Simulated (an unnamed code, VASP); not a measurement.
**One calculation of SiW3, two programs**

POSCAR

```
SiW3
1.0
   -2.6061750000      2.6061750000      2.6061750000
    2.6061750000     -2.6061750000      2.6061750000
    2.6061750000      2.6061750000     -2.6061750000
Si W
1 3
Direct
    0.0000000000      0.0000000000      0.0000000000
    0.5000000000      0.5000000000      0.0000000000
    0.5000000000      0.0000000000      0.5000000000
    0.0000000000      0.5000000000      0.5000000000
```

The input INCAR.step1:

```
SYSTEM = SiW3
PREC     = Accurate       ! precision mode
ENCUT    = 600            ! plane-wave cutoff, eV
ISMEAR   = 0              ! smearing method
SIGMA    = 0.1            ! smearing width, eV
LREAL    = .False.        ! projectors in reciprocal space
LASPH    = .True.         ! aspherical terms in the spheres
NELM     = 60             ! most SCF steps
GGA      = PE             ! functional
ALGO     = Normal         ! electronic algorithm
EDIFF    = 1E-4           ! SCF threshold, eV
LWAVE    = .True.         ! write WAVECAR
LCHARG   = .False.        ! write CHGCAR
```

The input INCAR.step2:

```
SYSTEM = SiW3
PREC     = Accurate       ! precision mode
ENCUT    = 600            ! plane-wave cutoff, eV
EDIFF    = 1E-6           ! SCF threshold, eV
ISMEAR   = 0              ! smearing method
SIGMA    = 0.1            ! smearing width, eV
LREAL    = .False.        ! projectors in reciprocal space
LASPH    = .True.         ! aspherical terms in the spheres
NELM     = 60             ! most SCF steps
ALGO     = Normal         ! electronic algorithm
ISIF     = 3              ! what is computed and relaxed
LWAVE    = .False.        ! write WAVECAR
LCHARG   = .False.        ! write CHGCAR
METAGGA  = R2SCAN         ! meta-GGA
LMIXTAU  = .True.       
IBRION   = 2              ! ionic algorithm
NSW      = 100            ! ionic steps
EDIFFG   = -0.005         ! ionic threshold
ISTART   = 1
```

KPOINTS

```
Automatic mesh
0
Gamma
  12 12 12
  0 0 0
```

Input for the unnamed code:

```yaml
crystal:
  lattice:
    - [-2.606175, 2.606175, 2.606175]
    - [2.606175, -2.606175, 2.606175]
    - [2.606175, 2.606175, -2.606175]
  atoms:
    - { symbol: Si, position: [0.0, 0.0, 0.0] }
    - { symbol: W, position: [0.5, 0.5, 0.0] }
    - { symbol: W, position: [0.5, 0.0, 0.5] }
    - { symbol: W, position: [0.0, 0.5, 0.5] }
basis:
  ecutwfc: 500
kpoints:
  mp_grid: { grid: [12, 12, 12] }
hamiltonian:
  xc: r2scan
scf:
  occupations: { method: gaussian, width: 0.1 }
output:
  forces: true
  stress: true
  eigenvalues: true
  write_density: true
  write_potential: true
  elf: true
  volumetric_format: npy
relax:
  adjacent_minimum: "off"
  f_tol: 0.005
  max_steps: 80
  cell: { stress_tol: 0.05 }
```

Alike in both runs: task relaxation of cell and atoms; functional r2SCAN; k mesh 12 × 12 × 12; occupations gaussian, width 0.1 eV; no spin polarisation.

|  | VASP | unnamed code |
| --- | --- | --- |
| version | VASP 6.6.1 | unnamed code |
| potentials or method | VASP PAW PBE potentials, release 64 (Si, W_sv) | scalar-relativistic, plane waves, PAW |
| plane-wave cutoff (eV) | 600 | 500 |
| valence electrons in the cell | 46 | 46 |

```tsv
	VASP	unnamed code	unnamed code less VASP
gap on the k mesh at the Fermi level, each at its own relaxed structure (eV)	none	none	-
relaxed volume (Å³/atom)	17.42	17.36	-0.067
relaxed length of the cell vector where the two differ most in proportion (Å)	4.490	4.485	-0.0057
```

VASP's potentials were made for PBE, not for r2SCAN. A gap of «none» marks a metal or a gap that the smearing closes.

Spin-orbit coupling is off throughout.

How long it took:

|  | unnamed code | VASP |
| --- | --- | --- |
| wall time | 36 s | not given |
| run on | 1 thread | 1 core |
| processor | AMD EPYC 9R45 (Zen 5) | virtual AMD Turin |
| launch command | `dft run input.yaml --threads 1 --pin off --max-ram 2560MiB --backend cpu --events-out ev --progress --plain --runs-dir out` | `mpirun -np 1 vasp_std > vasp.out` |

Each time is that of a single run on a host shared with other jobs, which can slow it. The unnamed code's time covers its whole relaxation, of 5 steps. The unnamed code was a development build. These times show the scale of the cost.
